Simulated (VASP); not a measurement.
Set up this calculation in VASP 6.6.1, as the native input.

| Item | Value |
| --- | --- |
| Task | single point |
| Functional | PBE |
| Potentials or basis | VASP PAW PBE potentials, release 64 (Ti_sv, Ge_d, Mo_sv) |
| Cutoff | 520 eV |
| k mesh | 12 × 6 × 6 |
| Occupations | gaussian, width 0.1 eV |
| Spin | no spin polarisation |
| Dipole correction | no |
| Further INCAR settings | ALGO = Normal; EDIFF = 1e-07; NBANDS = 95 |

The structure of TiGe8Mo3 lies in POSCAR:

```
TiGe8Mo3
1.0
    3.3352611000      0.0000000000      0.0000000000
    0.0000000000      6.6962063000      0.0000000000
    0.0000000000      0.0000000000      8.3674214000
Ti Ge Mo
1 8 3
Direct
    0.5000000000      0.5000000000      0.5000000000
    0.0000000000      0.7523300000      0.6624870000
    0.5000000000      0.0000000000      0.1622920000
    0.0000000000      0.2476700000      0.6624870000
    0.5000000000      0.5000000000      0.1603270000
    0.0000000000      0.7523300000      0.3375130000
    0.5000000000      0.0000000000      0.8377080000
    0.0000000000      0.2476700000      0.3375130000
    0.5000000000      0.5000000000      0.8396730000
    0.0000000000      0.7523550000      0.0000000000
    0.5000000000      0.0000000000      0.5000000000
    0.0000000000      0.2476450000      0.0000000000
```

These files were run (other wordings do the same):

INCAR

```
SYSTEM = TiGe8Mo3
  PREC = Accurate
  ENCUT = 520
  EDIFF = 1E-7
  ISMEAR = 0
  SIGMA = 0.1
  LREAL = .False.
  LASPH = .True.
  NELM = 80
  ALGO = Normal
  ISIF = 2
  LWAVE = .False.
  LCHARG = .False.
  GGA = PE
  NBANDS = 95
  KPAR = 4
```

KPOINTS

```
Automatic mesh
0
Gamma
  12 6 6
  0 0 0
```

Potentials or basis: VASP PAW PBE potentials, release 64 (Ti_sv, Ge_d, Mo_sv).

Launch:

```sh
$ cat potpaw_PBE.64/Ti_sv/POTCAR potpaw_PBE.64/Ge_d/POTCAR potpaw_PBE.64/Mo_sv/POTCAR > POTCAR
$ mpirun -np 4 vasp_std > vasp.out
```

Results of the run:

| Item | Value |
| --- | --- |
| Pressure | 0.2 GPa |
| Largest force | 0.018 eV/Å |
| Band gap on the k mesh | zero (bands 83 and 84 overlap by 1.78 eV) |

It took 9.9 min on 4 MPI ranks on Intel(R) Xeon(R) 6975P-C (Granite Rapids), with other jobs on the host, peak memory 1.3 GiB a rank.
